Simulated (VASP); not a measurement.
Sr4AgRu, 6 atoms in the cell. It takes space group P6/mmm (No. 191, hexagonal). Conventional cell: a = 4.940 Å, b = 4.940 Å, c = 8.899 Å, α = 90.00°, β = 90.00°, γ = 120.00°. Sr (site symmetry 3m) has 4 Sr at 2.85 to 3.37 Å and 3 Ru at 3.31 Å within 3.8 Å. Ag (site symmetry 6/mmm) has 12 Sr at 3.97 Å and 2 Ru at 4.45 Å and 6 Ag at 4.94 Å within 5.2 Å. Ru (site symmetry 6/mmm) has 12 Sr at 3.31 Å and 2 Ag at 4.45 Å within 4.5 Å. The cell was generated, and may not be a known phase.

| Quantity | Value |
| --- | --- |
| Program | VASP 6.6.1 |
| Task | single point |
| Functional | PBE |
| Potentials or basis | VASP PAW PBE potentials, release 64 (Sr_sv, Ag, Ru_pv) |
| Cutoff | 520 eV |
| k mesh | 6 × 6 × 2 |
| Occupations | gaussian, width 0.1 eV |
| Spin | no spin polarisation |
| Dipole correction | no |
| Further INCAR settings | ALGO = Fast; EDIFF = 1e-07; NBANDS = 42 |

Potentials or basis: VASP PAW PBE potentials, release 64 (Sr_sv, Ag, Ru_pv).

Command:

```console
$ cat potpaw_PBE.64/Sr_sv/POTCAR potpaw_PBE.64/Ag/POTCAR potpaw_PBE.64/Ru_pv/POTCAR > POTCAR
$ mpirun -np 1 vasp_std > vasp.out
```

Hardware: 1 thread of Intel(R) Xeon(R) 6975P-C (Granite Rapids), with other jobs on the host.

Estimate the wall time of this run.

Run time: 2.8 min on 1 thread of Intel(R) Xeon(R) 6975P-C (Granite Rapids), on a shared host, peak memory 0.4 GiB. Counts: scf iterations 32, k points 14.
